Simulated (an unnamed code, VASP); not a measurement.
PtSe2 in VASP and in the unnamed code

```
Pt Se
1.0
     5.38494    0.00000    0.00000
     0.00000    7.56467    0.00000
     0.00000    0.00000    3.67974
Pt Se
2 4
Direct
  0.00000 0.00000 0.42064
  0.50000 0.50000 0.42064
  0.24939 0.74976 0.65767
  0.75061 0.25024 0.65767
  0.25061 0.24976 0.65767
  0.74939 0.75024 0.65767
```

Alike in both runs: functional PBE; k mesh 4 × 4 × 4; occupations gaussian, width 0.1 eV; no spin polarisation.

The unnamed code relaxed the structure, and its values are those at the end. VASP's run is a single point on that final structure, the one shown.

|  | VASP | unnamed code |
| --- | --- | --- |
| version | VASP 6.6.1 | unnamed code |
| potentials or method | VASP PAW PBE potentials, release 64 (Pt, Se) | scalar-relativistic, plane waves, PAW |
| plane-wave cutoff (eV) | 520 | 420 |
| valence electrons in the cell | 44 | 100 |

VASP gave:

```
gap on the k mesh at the Fermi level (eV) : none
pressure (GPa)                            : 0.0
rms of the force components (eV/Å)        : 0.002
```

Which values does the unnamed code return?

gap on the k mesh at the Fermi level (eV): none; pressure (GPa): 0.0; rms of the force components (eV/Å): 0.012.

A gap of «none» marks a metal or a gap that the smearing closes. VASP's potentials hold 44 valence electrons a cell and the unnamed code's 100, so a difference there can come from the potentials and not from the codes.

The k mesh is coarse, so the values compare programs but aren't converged. Neither program's run includes spin-orbit coupling.

Run times:

- unnamed code: 5.2 min of wall time on 1 thread of an Arm Neoverse V1, started by `dft run input.yaml --threads 1 --pin off --max-ram 2560MiB --backend cpu --events-out ev --progress --plain --runs-dir out`.

Each run was timed once on a host shared with other jobs, which can slow it. The unnamed code's time covers its whole relaxation, of 11 steps. The unnamed code was a development build.
